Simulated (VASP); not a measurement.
# GaCuSe2 (I-42d) in VASP: a series of runs

Runs on GaCuSe2. Level: PBEsol. Tasks: single point.

All numbers are computed with VASP 6.6.1; they aren't measurements. Logs are shortened: lines on timing, memory, paths and dates and some standing lists are left out, and cuts for length are marked.

**Experimental background.**

“Growth and anisotropy of transport properties of CuGaSe2 single crystals”, 2018, pmc:6251020 reports, for a bulk crystal of GaCuSe2: band gap 1.7 eV.

The runs below are set against these values where they give the same quantity.

### 1 The cell of the first run

It takes space group I-42d (No. 122, tetragonal). Conventional cell: a = 5.619 Å, b = 5.619 Å, c = 11.026 Å, α = 90.00°, β = 90.00°, γ = 90.00°. Se (site symmetry 2) has 2 Ga at 2.42 Å and 2 Cu at 2.42 Å within 3.2 Å. Ga (site symmetry -4) has 4 Se at 2.42 Å within 3.2 Å. Within 3.2 Å of Cu (site symmetry -4) lie 4 Se at 2.42 Å.

### 2 Single point, PBEsol

File INCAR:

```
SYSTEM = GaCuSe2
PREC = Accurate
ENCUT = 520
EDIFF = 1E-6
ISMEAR = -1
SIGMA = 0.05
LREAL = .FALSE.
LASPH = .TRUE.
NELM = 100
ALGO = Normal
ISIF = 2
LWAVE = .FALSE.
LCHARG = .TRUE.
GGA = PS
LELF = .TRUE.
LVHAR = .TRUE.
NBANDS = 46
```

File KPOINTS:

```
regular mesh
0
G
  7 7 7
  0 0 0
```

File POSCAR:

```
GaCuSe2
1.0
   -2.8095500000      2.8095500000      5.5130000000
    2.8095500000     -2.8095500000      5.5130000000
    2.8095500000      2.8095500000     -5.5130000000
Se Ga Cu
4 2 2
Direct
    0.1256200000      0.6250000000      0.0006200000
    0.8750000000      0.8743800000      0.4993800000
    0.6243800000      0.1250000000      0.9993800000
    0.3750000000      0.3756200000      0.5006200000
    0.2500000000      0.7500000000      0.5000000000
    0.5000000000      0.5000000000      0.0000000000
    0.7500000000      0.2500000000      0.5000000000
    0.0000000000      0.0000000000      0.0000000000
```

Potentials or basis: VASP PAW PBE potentials, release 64 (Se, Ga_d, Cu).

Run with:

```
> cat potpaw_PBE.64/Se/POTCAR potpaw_PBE.64/Ga_d/POTCAR potpaw_PBE.64/Cu/POTCAR > POTCAR
> mpirun -np 1 vasp_std > vasp.out
```

OUTCAR:

```text
SYSTEM = GaCuSe2
   PREC = Accurate
   ENCUT = 520
   EDIFF = 1E-6
   ISMEAR = -1
   LREAL = .FALSE.
   LASPH = .TRUE.
   NELM = 100
   ISIF = 2
   GGA = PS

 ion  position               nearest neighbor table
   1  0.126  0.625  0.001-   6 2.42   5 2.42   8 2.42   7 2.42
   2  0.875  0.874  0.499-   6 2.42   5 2.42   8 2.42   7 2.42
   3  0.624  0.125  0.999-   5 2.42   6 2.42   7 2.42   8 2.42
   4  0.375  0.376  0.501-   5 2.42   6 2.42   7 2.42   8 2.42
   5  0.250  0.750  0.500-   3 2.42   4 2.42   1 2.42   2 2.42
   6  0.500  0.500  0.000-   1 2.42   2 2.42   4 2.42   3 2.42
   7  0.750  0.250  0.500-   2 2.42   4 2.42   3 2.42   1 2.42
   8  0.000  0.000  0.000-   1 2.42   3 2.42   2 2.42   4 2.42

  LATTYP: Found a body centered tetragonal cell.
 ALAT       =     5.6191000000
 C/A-ratio  =     1.9622359453

  Lattice vectors:

 A1 = (  -2.8095500000,   2.8095500000,   5.5130000000)
 A2 = (   2.8095500000,  -2.8095500000,   5.5130000000)
 A3 = (   2.8095500000,   2.8095500000,  -5.5130000000)

Analysis of symmetry for initial positions (statically):
=====================================================================
 Subroutine PRICEL returns:
 Original cell was already a primitive cell.

 Routine SETGRP: Setting up the symmetry group for a
 body centered tetragonal supercell.

 Subroutine GETGRP returns: Found  8 space group operations
 (whereof  4 operations were pure point group operations)
 out of a pool of 16 trial point group operations.

The static configuration has the point symmetry S_4 .
 The point group associated with its full space group is D_2d.

Analysis of symmetry for dynamics (positions and initial velocities):
=====================================================================
 Subroutine PRICEL returns:
 Original cell was already a primitive cell.

 Routine SETGRP: Setting up the symmetry group for a
 body centered tetragonal supercell.

 Subroutine GETGRP returns: Found  8 space group operations
 (whereof  4 operations were pure point group operations)
 out of a pool of 16 trial point group operations.

The dynamic configuration has the point symmetry S_4 .
 The point group associated with its full space group is D_2d.

 Subroutine INISYM returns: Found  8 space group operations
 (whereof  4 operations are pure point group operations),
 and found     1 'primitive' translations

----------------------------------------------------------------------------------------

[... 110 lines left out ...]
   ISIF   =      2    stress and relaxation
   ISYM   =      2    0-nonsym 1-usesym 2-fastsym
   POTIM  = 0.5000    time-step for ionic-motion
   TEBEG  =    0.0;   TEEND  =   0.0 temperature during run
   PSTRESS=    0.0 pullay stress
   NELECT =      72.0000    total number of electrons
   NUPDOWN=      -1.0000    fix difference up-down
   EMIN   =  10.00;   EMAX   =-10.00  energy-range for DOS
   EFERMI =   0.00;   METHOD = LEGACY
   ISMEAR =    -1;   SIGMA  =   0.05  broadening in eV -4-tet -1-fermi 0-gaus
   EFERMI_NEDOS =   21; number of points for ismear=-14 and -15
   IALGO  =     38    algorithm
   IMIX   =      4    mixing-type and parameters
     AMIX     =   0.40;   BMIX     =  1.00
     AMIX_MAG =   1.60;   BMIX_MAG =  1.00
  volume/ion in A,a.u.               =      21.76       146.83
  Fermi-wavevector in a.u.,A,eV,Ry     =   1.219772  2.305034 20.243327  1.487843
  Thomas-Fermi vector in A             =   2.355012
   LORBIT       =      0    0 simple, 1 ext, 2 COOP (PROOUT), +10 PAW based schemes
   GGA     = PS    functional components
   LHFCALC =     F    Hartree Fock is set to
   AEXX    =    0.0000 exact exchange contribution
   IVDW    =     0    specifies the selected vdW correction
   LEPSILON=     F    determine dielectric tensor
   LRPA    =     F    only Hartree local field effects (RPA)
 non-spin polarized calculation
  energy-cutoff  :      520.00
  volume of cell :      174.07
 maximum number of plane-waves:      4730
 NGX is ok and might be reduce to    54

 number of electron      72.0000027 magnetization

 Free energy of the ion-electron system (eV)
  ---------------------------------------------------
  ext. energy  EPLUGINS =         0.00000000
  ---------------------------------------------------
  free energy    TOTEN  =       -34.36551719 eV

  energy without entropy =      -34.36500949  energy(sigma->0) =      -34.36526334

 E-fermi :   4.0061     XC(G=0):  -9.8343

 val. band max:        3.8846566386   @ k =   0.0000   0.0000   0.0000
 cond. band min:       4.0675524158   @ k =   0.0000   0.0000   0.0000
 fundamental gap:      0.1828957772
 Fermi energy:         4.0060644597

 k-point     1 :       0.0000    0.0000    0.0000
  band No.  band energies     occupation
      1     -11.6348      2.00000
      2     -11.6348      2.00000
      3     -11.6341      2.00000
      4     -11.4718      2.00000
      5     -11.4570      2.00000
      6     -11.4570      2.00000
[... 1165 lines left out ...]
     45       9.3442      0.00000
     46       9.4995      0.00000

 [... further k-points ...]

------------------------ aborting loop because EDIFF is reached ----------------------------------------

  FORCE on cell =-STRESS in cart. coord.  units (eV):
  Direction    XX          YY          ZZ          XY          YZ          ZX
  --------------------------------------------------------------------------------------
  -------------------------------------------------------------------------------------
  Total       -0.6231645     -0.6231645     -0.3727056      0.0000000      0.0000000      0.0000000
  in kB       -5.7357710     -5.7357710     -3.4304804      0.0000000      0.0000000      0.0000000
  external PRESSURE =      -4.9673408 kB  Pullay stress =       0.0000000 kB

 VOLUME and BASIS-vectors are now :
 -----------------------------------------------------------------------------
  energy-cutoff  :      520.00
  volume of cell :      174.07
      direct lattice vectors                 reciprocal lattice vectors
    -2.809550000  2.809550000  5.513000000     0.000000000  0.177964443  0.090694722
     2.809550000 -2.809550000  5.513000000     0.177964443  0.000000000  0.090694722
     2.809550000  2.809550000 -5.513000000     0.177964443  0.177964443  0.000000000

 POSITION                                       TOTAL-FORCE (eV/Angst)
 -----------------------------------------------------------------------------------
      1.40478     -1.40129      4.13475         0.000000     -0.411946      0.000000
      1.40129      1.40477      6.89125         0.411946     -0.000000      0.000000
      1.40477      4.21084     -1.37825         0.000000      0.411946      0.000000
      1.40826      1.40478      1.37825        -0.411946     -0.000000      0.000000
      2.80955     -0.00000      2.75650         0.000000     -0.000000     -0.000000
      0.00000      0.00000      5.51300         0.000000     -0.000000     -0.000000
     -0.00000      2.80955      2.75650         0.000000     -0.000000      0.000000
      0.00000      0.00000      0.00000         0.000000     -0.000000     -0.000000
 -----------------------------------------------------------------------------------
    total drift:                                0.000001      0.000001     -0.000001

  FREE ENERGIE OF THE ION-ELECTRON SYSTEM (eV)
  ---------------------------------------------------
  free  energy   TOTEN  =       -34.3655171894 eV

  energy  without entropy=      -34.3650094915  energy(sigma->0) =      -34.36526334
```

OSZICAR:

```text
N       E                     dE             d eps       ncg     rms          rms(c)
DAV:   1     0.717158338980E+03    0.71716E+03   -0.31206E+04  3788   0.209E+03
DAV:   2     0.974725448539E+02   -0.61969E+03   -0.59574E+03  3712   0.562E+02
DAV:   3    -0.261797993404E+02   -0.12365E+03   -0.11942E+03  4420   0.207E+02
DAV:   4    -0.358945426176E+02   -0.97147E+01   -0.95845E+01  5024   0.569E+01
DAV:   5    -0.362197259508E+02   -0.32518E+00   -0.32433E+00  5088   0.115E+01    0.127E+01
DAV:   6    -0.365460573720E+02   -0.32633E+00   -0.36423E+01  5104   0.917E+01    0.967E+00
DAV:   7    -0.343064023343E+02    0.22397E+01   -0.85652E+00  4748   0.678E+01    0.367E+00
DAV:   8    -0.344800803663E+02   -0.17368E+00   -0.37600E+00  5784   0.237E+01    0.303E+00
DAV:   9    -0.343649271826E+02    0.11515E+00   -0.99645E-01  5242   0.164E+01    0.500E-01
DAV:  10    -0.343650285374E+02   -0.10135E-03   -0.58808E-02  5380   0.400E+00    0.205E-01
DAV:  11    -0.343655773414E+02   -0.54880E-03   -0.10439E-02  5562   0.143E+00    0.101E-01
DAV:  12    -0.343655030998E+02    0.74242E-04   -0.12401E-03  5530   0.604E-01    0.934E-03
DAV:  13    -0.343655156771E+02   -0.12577E-04   -0.99849E-05  5390   0.985E-02    0.101E-02
DAV:  14    -0.343655184037E+02   -0.27265E-05   -0.28080E-05  4654   0.886E-02    0.860E-03
DAV:  15    -0.343655171536E+02    0.12501E-05   -0.86841E-06  3786   0.608E-02    0.131E-03
DAV:  16    -0.343655171894E+02   -0.35762E-07   -0.71618E-07  2472   0.782E-03
   1 F= -.34365517E+02 E0= -.34365263E+02  d E =-.507698E-03
```

It took 16 min on 1 thread of Intel Xeon 8481C, shared host; peak memory 0.57 GiB.

Results:

```
Free energy            : -34.3655 eV
Pressure               : -0.5 GPa
Largest force          : 0.412 eV/Å
Band gap on the k mesh : 0.18 eV
```

Forces in eV/Å, atoms in the order of the input:
```
Se   0.000 -0.412  0.000
Se   0.412  0.000  0.000
Se   0.000  0.412  0.000
Se  -0.412  0.000  0.000
Ga   0.000  0.000  0.000
Ga   0.000  0.000  0.000
Cu   0.000  0.000  0.000
Cu   0.000  0.000  0.000
```

Stress tensor (GPa, compression positive):
```
-0.57  0.00  0.00
 0.00 -0.57  0.00
 0.00  0.00 -0.34
```

Caveat: semilocal functionals underestimate gaps, and a narrow one can read as zero; the PAW data sets were made with another functional, which shifts forces and pressure a little.

### 3 Single point, PBEsol (20.45 Å³/atom)

This run uses another cell than the first one, of 20.45 Å³/atom.

File INCAR:

```
SYSTEM = GaCuSe2
PREC = Accurate ; ENCUT = 520
EDIFF = 1E-6 ; ISMEAR = -1
SIGMA = 0.05 ; LREAL = .FALSE.
LASPH = .TRUE. ; NELM = 80
ALGO = Normal ; ISIF = 2
LWAVE = .FALSE. ; LCHARG = .TRUE.
GGA = PS ; LELF = .TRUE.
LVHAR = .TRUE. ; NBANDS = 46
```

KPOINTS is that of step 2.

POSCAR: that of step 2 with these lines changed.

```diff
@@ -2,5 +2,5 @@
 1.0
-   -2.8095500000      2.8095500000      5.5130000000
-    2.8095500000     -2.8095500000      5.5130000000
-    2.8095500000      2.8095500000     -5.5130000000
+   -2.7521961517      2.7521961517      5.4004582173
+    2.7521961517     -2.7521961517      5.4004582173
+    2.7521961517      2.7521961517     -5.4004582173
 Se Ga Cu
```

Potentials or basis: VASP PAW PBE potentials, release 64 (Se, Ga_d, Cu).

Run with:

```
> cat potpaw_PBE.64/Se/POTCAR potpaw_PBE.64/Ga_d/POTCAR potpaw_PBE.64/Cu/POTCAR > POTCAR
> mpirun -np 1 vasp_std > vasp.out
```

Run time: 13 min. Hardware: 1 thread of Oxide Virtual Turin-like, shared host; peak memory 0.47 GiB.

Results (log left out):

```yaml
Free_energy: -34.2468 eV
Pressure: 4.4 GPa
Largest_force: 0.544 eV/Å
Band_gap_on_the_k_mesh: 0.47 eV
```

Forces on the atoms (eV/Å):
```
Se   0.000 -0.544  0.000
Se   0.544  0.000  0.000
Se   0.000  0.544  0.000
Se  -0.544  0.000  0.000
Ga   0.000  0.000  0.000
Ga   0.000  0.000  0.000
Cu   0.000  0.000  0.000
Cu   0.000  0.000  0.000
```

Stress tensor (GPa, compression positive):
```
4.33 0.00 0.00
0.00 4.33 0.00
0.00 0.00 4.50
```

Levels at points of the mesh, in eV from the valence-band top:
| k point | band 34 | band 35 | band 36 | band 37 | band 38 | band 39 |
| --- | --- | --- | --- | --- | --- | --- |
| (0.00, 0.00, 0.00) | -0.13 | -0.13 | 0.00 | 0.47 | 1.71 | 2.29 |

Caveat: the cell stands under pressure; semilocal functionals underestimate gaps, and a narrow one can read as zero; the PAW data sets were made with another functional, which shifts forces and pressure a little.

### 4 Single point, PBEsol (20.89 Å³/atom)

This run uses another cell than the first one, of 20.89 Å³/atom.

File INCAR:

```
PREC = Accurate
ENCUT = 520
EDIFF = 1E-6
ISMEAR = -1
SIGMA = 0.05
LREAL = F
LASPH = T
NELM = 80
ALGO = Normal
ISIF = 2
LWAVE = F
LCHARG = F
GGA = PS
NBANDS = 46
```

File KPOINTS:

```
regular mesh
0
Gamma
  7 7 7
```

POSCAR: that of step 3 with these lines changed.

```diff
@@ -2,5 +2,5 @@
 1.0
-   -2.7521961517      2.7521961517      5.4004582173
-    2.7521961517     -2.7521961517      5.4004582173
-    2.7521961517      2.7521961517     -5.4004582173
+   -2.7715784534      2.7715784534      5.4384908663
+    2.7715784534     -2.7715784534      5.4384908663
+    2.7715784534      2.7715784534     -5.4384908663
 Se Ga Cu
```

Run with:

```
> cat potpaw_PBE.64/Se/POTCAR potpaw_PBE.64/Ga_d/POTCAR potpaw_PBE.64/Cu/POTCAR > POTCAR
> mpirun -np 1 vasp_std > vasp.out
```

It took 11 min on 1 thread of Oxide Virtual Turin-like, shared host; peak memory 0.47 GiB.

Results (log left out):

| Property | Result |
| --- | --- |
| Free energy | -34.3223 eV |
| Pressure | 2.6 GPa |
| Largest force | 0.497 eV/Å |
| Band gap on the k mesh | 0.37 eV |

Forces on the atoms (eV/Å):
```
Se   0.000 -0.497  0.000
Se   0.497  0.000  0.000
Se   0.000  0.497  0.000
Se  -0.497  0.000  0.000
Ga   0.000  0.000  0.000
Ga   0.000  0.000  0.000
Cu   0.000  0.000  0.000
Cu   0.000  0.000  0.000
```

Stress tensor (GPa, compression positive):
```
2.50 0.00 0.00
0.00 2.50 0.00
0.00 0.00 2.69
```

Levels at points of the mesh, in eV from the valence-band top:
```tsv
k point	band 34	band 35	band 36	band 37	band 38	band 39
(0.00, 0.00, 0.00)	-0.13	-0.13	0.00	0.37	1.75	2.28
```

Caveat: semilocal functionals underestimate gaps, and a narrow one can read as zero; the PAW data sets were made with another functional, which shifts forces and pressure a little.

[end of part 1 of 2]
